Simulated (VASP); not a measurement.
# Mn (Im-3m) in VASP: further runs

The runs below take Mn through single point, relaxation of cell and atoms, with RPBE.

Everything below comes from runs of VASP 6.6.1. Logs are shortened: lines on timing, memory, paths and dates and some standing lists are left out, and cuts for length are marked.

## 1. The cell of the first run

It takes space group Im-3m (No. 229, cubic). The conventional cell has a = 2.877 Å, b = 2.877 Å, c = 2.877 Å, α = 90.00°, β = 90.00°, γ = 90.00°. Mn (site symmetry m-3m) has 14 Mn at 2.49 to 2.88 Å within 3.3 Å.

## 2. Single point, RPBE (volume scaled by 1.08)

File INCAR:

```
SYSTEM = Mn
ALGO = Normal
EDIFF = 1E-6
ENCUT = 520
GGA = RP
ISIF = 2
ISMEAR = -1
LASPH = .TRUE.
LCHARG = .FALSE.
LREAL = .FALSE.
LWAVE = .FALSE.
NBANDS = 12
NELM = 80
PREC = Accurate
SIGMA = 0.1
```

File KPOINTS:

```
k-points
0
G
  18 18 18
  0 0 0
```

File POSCAR:

```
Mn
1.0
   -1.4385551795      1.4385551795      1.4385551795
    1.4385551795     -1.4385551795      1.4385551795
    1.4385551795      1.4385551795     -1.4385551795
Mn
1
Direct
    0.0000000000      0.0000000000      0.0000000000
```

Potentials or basis: VASP PAW PBE potentials, release 64 (Mn_pv).

Run with:

```sh
cat potpaw_PBE.64/Mn_pv/POTCAR > POTCAR
mpirun -np 1 vasp_std > vasp.out
```

OUTCAR:

```text
SYSTEM = Mn
   EDIFF = 1E-6
   ENCUT = 520
   GGA = RP
   ISIF = 2
   ISMEAR = -1
   LASPH = .TRUE.
   LREAL = .FALSE.
   NELM = 80
   PREC = Accurate

 ion  position               nearest neighbor table
   1  0.000  0.000  0.000-

  LATTYP: Found a body centered cubic cell.
 ALAT       =     2.8771103590

  Lattice vectors:

 A1 = (  -1.4385551795,   1.4385551795,   1.4385551795)
 A2 = (   1.4385551795,  -1.4385551795,   1.4385551795)
 A3 = (   1.4385551795,   1.4385551795,  -1.4385551795)

Analysis of symmetry for initial positions (statically):
=====================================================================
 Subroutine PRICEL returns:
 Original cell was already a primitive cell.

 Routine SETGRP: Setting up the symmetry group for a
 body centered cubic supercell.

 Subroutine GETGRP returns: Found 48 space group operations
[... 9 lines left out ...]

 Routine SETGRP: Setting up the symmetry group for a
 body centered cubic supercell.

 Subroutine GETGRP returns: Found 48 space group operations
[... 11 lines left out ...]
                                     Primitive cell

  volume of cell :      11.9080

  direct lattice vectors                    reciprocal lattice vectors
    -1.438555180  1.438555180  1.438555180     0.000000000  0.347570957  0.347570957
     1.438555180 -1.438555180  1.438555180     0.347570957  0.000000000  0.347570957
     1.438555180  1.438555180 -1.438555180     0.347570957  0.347570957  0.000000000

  length of vectors
     2.491650660  2.491650660  2.491650660     0.491539561  0.491539561  0.491539561

  position of ions in fractional coordinates (direct lattice)
     0.000000000  0.000000000  0.000000000

  ion indices of the primitive-cell ions
   primitive index   ion index
                 1           1

----------------------------------------------------------------------------------------

 KPOINTS: k-points

Automatic generation of k-mesh.
 Grid dimensions read from file:
 generate k-points for:   18   18   18

 Generating k-lattice:

  Cartesian coordinates                     Fractional coordinates (reciprocal lattice)
     0.000000000  0.019309498  0.019309498     0.055555556  0.000000000  0.000000000
     0.019309498  0.000000000  0.019309498     0.000000000  0.055555556  0.000000000
     0.019309498  0.019309498  0.000000000     0.000000000  0.000000000  0.055555556

  Length of vectors
     0.027307753  0.027307753  0.027307753

  Shift w.r.t. Gamma in fractional coordinates (k-lattice)
     0.000000000  0.000000000  0.000000000

 Subroutine IBZKPT returns following result:
 ===========================================

 Found    195 irreducible k-points:

 Following reciprocal coordinates:
            Coordinates               Weight
  0.000000  0.000000  0.000000      1.000000
  0.055556  0.000000  0.000000     12.000000
  0.111111  0.000000  0.000000     12.000000
  0.166667  0.000000  0.000000     12.000000
  0.222222  0.000000  0.000000     12.000000
  0.277778  0.000000  0.000000     12.000000
[... 16 lines left out ...]
  0.333333  0.111111  0.000000     48.000000
  0.388889  0.111111 -0.000000     48.000000
 [... further k-points ...]
   k-points           NKPTS =    195   k-points in BZ     NKDIM =    195   number of bands    NBANDS=     12
   number of dos      NEDOS =    301   number of ions     NIONS =      1
   total plane-waves  NPLWV =   8000
   dimension x,y,z NGX =    20 NGY =   20 NGZ =   20
   dimension x,y,z NGXF=    40 NGYF=   40 NGZF=   40
   ions per type =               1
   NGX,Y,Z   is equivalent  to a cutoff of  13.34, 13.34, 13.34 a.u.
   NGXF,Y,Z  is equivalent  to a cutoff of  26.69, 26.69, 26.69 a.u.
 SYSTEM =  Mn
   PREC   = accura    normal or accurate (medium, high low for compatibility)
   ISTART =      0    job   : 0-new  1-cont  2-samecut
   ICHARG =      2    charge: 1-file 2-atom 10-const
   ISPIN  =      1    spin polarized calculation?
   LNONCOLLINEAR =      F non collinear calculations
   LSORBIT =      F    spin-orbit coupling
   LASPH  =      T    aspherical Exc in radial PAW
   ENCUT  =  520.0 eV  38.22 Ry    6.18 a.u.   4.63  4.63  4.63*2*pi/ulx,y,z
   NELM   =     80;   NELMIN=  2; NELMDL= -5     # of ELM steps
   EDIFF  = 0.1E-05   stopping-criterion for ELM
   LREAL  =      F    real-space projection
   EDIFFG = 0.1E-04   stopping-criterion for IOM
   NSW    =      0    number of steps for IOM
   IBRION =     -1    ionic relax: 0-MD 1-quasi-New 2-CG
   NFREE  =      0    steps in history (QN), initial steepest desc. (CG)
   ISIF   =      2    stress and relaxation
   ISYM   =      2    0-nonsym 1-usesym 2-fastsym
   POTIM  = 0.5000    time-step for ionic-motion
   TEBEG  =    0.0;   TEEND  =   0.0 temperature during run
   PSTRESS=    0.0 pullay stress
   NELECT =      13.0000    total number of electrons
   NUPDOWN=      -1.0000    fix difference up-down
   EMIN   =  10.00;   EMAX   =-10.00  energy-range for DOS
   EFERMI =   0.00;   METHOD = LEGACY
   ISMEAR =    -1;   SIGMA  =   0.10  broadening in eV -4-tet -1-fermi 0-gaus
   EFERMI_NEDOS =   21; number of points for ismear=-14 and -15
   IALGO  =     38    algorithm
   IMIX   =      4    mixing-type and parameters
     AMIX     =   0.40;   BMIX     =  1.00
     AMIX_MAG =   1.60;   BMIX_MAG =  1.00
  volume/ion in A,a.u.               =      11.91        80.36
  Fermi-wavevector in a.u.,A,eV,Ry     =   1.685684  3.185480 38.661357  2.841530
  Thomas-Fermi vector in A             =   2.768484
   LORBIT       =      0    0 simple, 1 ext, 2 COOP (PROOUT), +10 PAW based schemes
   GGA     = RP    functional components
   LHFCALC =     F    Hartree Fock is set to
   AEXX    =    0.0000 exact exchange contribution
   IVDW    =     0    specifies the selected vdW correction
   LEPSILON=     F    determine dielectric tensor
   LRPA    =     F    only Hartree local field effects (RPA)
 non-spin polarized calculation
  energy-cutoff  :      520.00
  volume of cell :       11.91
 maximum number of plane-waves:       333
   NGX =  9   NGY =  9   NGZ =  9

 number of electron      12.9999984 magnetization

 Free energy of the ion-electron system (eV)
  ---------------------------------------------------
  ext. energy  EPLUGINS =         0.00000000
  ---------------------------------------------------
  free energy    TOTEN  =        -8.28107242 eV

  energy without entropy =       -8.19797770  energy(sigma->0) =       -8.23952506

 E-fermi :   9.5284     XC(G=0): -13.2898

 val. band max:        9.5246820805   @ k =   0.1667   0.0556   0.0000
 cond. band min:       9.5323778527   @ k =   0.5000   0.5000   0.3333
 fundamental gap:      0.0076957722
 Fermi energy:         9.5283901344

 k-point     1 :       0.0000    0.0000    0.0000
  band No.  band energies     occupation
      1     -38.5625      2.00000
      2     -38.5625      2.00000
      3     -38.5625      2.00000
      4       1.3811      2.00000
      5       8.1413      2.00000
      6       8.1413      2.00000
      7       8.1413      2.00000
      8       9.8422      0.08309
      9       9.8423      0.08308
     10      32.3838      0.00000
     11      32.3838      0.00000
     12      32.3838      0.00000

 k-point     2 :       0.0556    0.0000    0.0000
  band No.  band energies     occupation
      1     -38.5792      2.00000
      2     -38.5678      2.00000
      3     -38.5625      2.00000
      4       1.5081      2.00000
      5       8.0997      2.00000
      6       8.1357      2.00000
      7       8.2170      2.00000
      8       9.7975      0.12706
      9       9.8453      0.08065
     10      31.8692      0.00000
     11      32.2954      0.00000
     12      32.4091      0.00000

 k-point     3 :       0.1111    0.0000    0.0000
  band No.  band energies     occupation
      1     -38.6274      2.00000
      2     -38.5834      2.00000
      3     -38.5626      2.00000
      4       1.8810      2.00000
      5       7.9816      2.00000
      6       8.1080      2.00000
      7       8.4391      1.99996
      8       9.6905      0.33008
      9       9.8556      0.07307
     10      30.5185      0.00000
     11      31.9206      0.00000
     12      32.4776      0.00000

 k-point     4 :       0.1667    0.0000    0.0000
  band No.  band energies     occupation
      1     -38.7006      2.00000
      2     -38.6071      2.00000
      3     -38.5627      2.00000
      4       2.4723      2.00000
      5       7.8047      2.00000
      6       8.0361      2.00000
      7       8.7915      1.99874
      8       9.5902      0.70022
      9       9.8755      0.06030
     10      28.6254      0.00000
     11      31.1341      0.00000
     12      32.5709      0.00000

 k-point     5 :       0.2222    0.0000    0.0000
  band No.  band energies     occupation
      1     -38.7897      2.00000
      2     -38.6361      2.00000
      3     -38.5629      2.00000
      4       3.2248      2.00000
      5       7.5941      2.00000
      6       7.9344      2.00000
      7       9.2464      1.88745
      8       9.5588      0.84913
      9       9.9069      0.04442
     10      26.4303      0.00000
     11      30.0803      0.00000
     12      32.6692      0.00000

 k-point     6 :       0.2778    0.0000    0.0000
  band No.  band energies     occupation
      1     -38.8836      2.00000
      2     -38.6669      2.00000
      3     -38.5631      2.00000
      4       4.0241      2.00000
      5       7.3772      2.00000
      6       7.9143      2.00000
      7       9.6036      0.64082
      8       9.7627      0.17521
      9       9.9491      0.02936
     10      24.1334      0.00000
     11      28.9994      0.00000
     12      32.7580      0.00000

 k-point     7 :       0.3333    0.0000    0.0000
  band No.  band energies     occupation
      1     -38.9709      2.00000
      2     -38.6957      2.00000
      3     -38.5633      2.00000
      4       4.6730      2.00000
      5       7.1796      2.00000
      6       8.1785      2.00000
      7       9.6917      0.32681
      8       9.9974      0.01821
      9      10.2842      0.00104
     10      21.8976      0.00000
     11      28.0492      0.00000
     12      31.6100      0.00000

 k-point     8 :       0.3889    0.0000    0.0000
  band No.  band energies     occupation
      1     -39.0415      2.00000
      2     -38.7191      2.00000
      3     -38.5635      2.00000
      4       5.0130      2.00000
      5       7.0227      2.00000
      6       8.8330      1.99809
      7       9.7872      0.13979
      8      10.0434      0.01153
      9      10.7410      0.00001
     10      19.8891      0.00000
     11      27.3186      0.00000
     12      30.5104      0.00000
[... 166 lines left out ...]
 k-point    20 :       0.1667    0.1111    0.0000
  band No.  band energies     occupation
      1     -38.8166      2.00000
      2     -38.6356      2.00000
      3     -38.5826      2.00000
      4       3.5468      2.00000
      5       7.5985      2.00000
      6       7.7142      2.00000
      7       9.4478      1.38236
      8       9.5475      0.90491
      9      10.0053      0.01684
     10      26.5054      0.00000
     11      28.2168      0.00000
     12      32.7188      0.00000

 k-point    21 :       0.2222    0.1111    0.0000
  band No.  band energies     occupation
      1     -38.8968      2.00000
      2     -38.6706      2.00000
      3     -38.5846      2.00000
      4       4.3312      2.00000
      5       7.3803      2.00000
      6       7.6457      2.00000
      7       9.4871      1.20380
      8      10.0081      0.01637
      9      10.1834      0.00286
     10      24.3022      0.00000
     11      27.2148      0.00000
     12      31.3308      0.00000

 k-point    22 :       0.2778    0.1111   -0.0000
  band No.  band energies     occupation
      1     -38.9706      2.00000
      2     -38.7050      2.00000
      3     -38.5858      2.00000
      4       4.9739      2.00000
      5       7.1897      2.00000
      6       7.7832      2.00000
      7       9.5877      0.71193
      8      10.1033      0.00635
      9      10.7839      0.00001
     10      22.0721      0.00000
     11      26.3952      0.00000
     12      30.1640      0.00000

 k-point    23 :       0.3333    0.1111    0.0000
  band No.  band energies     occupation
      1     -39.0300      2.00000
      2     -38.7335      2.00000
      3     -38.5865      2.00000
      4       5.3012      2.00000
      5       7.0471      2.00000
      6       8.2008      2.00000
      7       9.7016      0.30054
      8      10.1912      0.00264
      9      11.4451      0.00000
     10      20.0285      0.00000
     11      25.7647      0.00000
     12      29.2684      0.00000

 k-point    24 :       0.3889    0.1111   -0.0000
  band No.  band energies     occupation
      1     -39.0683      2.00000
      2     -38.7523      2.00000
      3     -38.5869      2.00000
      4       5.3898      2.00000
      5       6.9585      2.00000
      6       8.6505      1.99969
      7       9.7657      0.17044
      8      10.3195      0.00073
      9      12.0782      0.00000
     10      18.4310      0.00000
     11      25.3621      0.00000
     12      28.6993      0.00000

 [... further k-points ...]

------------------------ aborting loop because EDIFF is reached ----------------------------------------

  FORCE on cell =-STRESS in cart. coord.  units (eV):
  Direction    XX          YY          ZZ          XY          YZ          ZX
  --------------------------------------------------------------------------------------
  -------------------------------------------------------------------------------------
  Total       -1.2343554     -1.2343554     -1.2343554      0.0000000     -0.0000000     -0.0000000
  in kB     -166.0776671   -166.0776671   -166.0776671      0.0000000     -0.0000000     -0.0000000
  external PRESSURE =    -166.0776671 kB  Pullay stress =       0.0000000 kB

 VOLUME and BASIS-vectors are now :
 -----------------------------------------------------------------------------
  energy-cutoff  :      520.00
  volume of cell :       11.91
      direct lattice vectors                 reciprocal lattice vectors
    -1.438555180  1.438555180  1.438555180     0.000000000  0.347570957  0.347570957
     1.438555180 -1.438555180  1.438555180     0.347570957  0.000000000  0.347570957
     1.438555180  1.438555180 -1.438555180     0.347570957  0.347570957  0.000000000

 POSITION                                       TOTAL-FORCE (eV/Angst)
 -----------------------------------------------------------------------------------
      0.00000      0.00000      0.00000        -0.000000     -0.000000     -0.000000
 -----------------------------------------------------------------------------------
    total drift:                               -0.000000     -0.000000      0.000000

  FREE ENERGIE OF THE ION-ELECTRON SYSTEM (eV)
  ---------------------------------------------------
  free  energy   TOTEN  =        -8.2810724238 eV

  energy  without entropy=       -8.1979776996  energy(sigma->0) =       -8.23952506
```

It took 21 s on 1 thread of AMD EPYC 7R43 (Zen 3), shared host; peak memory 0.11 GiB.

What came out:

```
Free energy : -8.2811 eV
Pressure    : -16.6 GPa
```

Levels at points of the mesh, in eV from the Fermi level:
| k point | band 4 | band 5 | band 6 | band 7 | band 8 | band 9 |
| --- | --- | --- | --- | --- | --- | --- |
| (0.00, 0.00, 0.00) | -8.15 | -1.39 | -1.39 | -1.39 | 0.31 | 0.31 |
| (0.50, 0.00, 0.00) | -4.39 | -2.64 | 0.29 | 0.53 | 0.56 | 1.64 |
| (0.50, 0.50, 0.50) | -4.14 | -4.14 | 1.33 | 1.33 | 1.33 | 9.80 |

Caveat: the PAW data sets were made with another functional, which shifts forces and pressure a little; the run has no spin polarisation. Spin polarisation is off, so any magnetic state and its effect on volume and gap are missing.

(Part 1 of 3 ends here.)
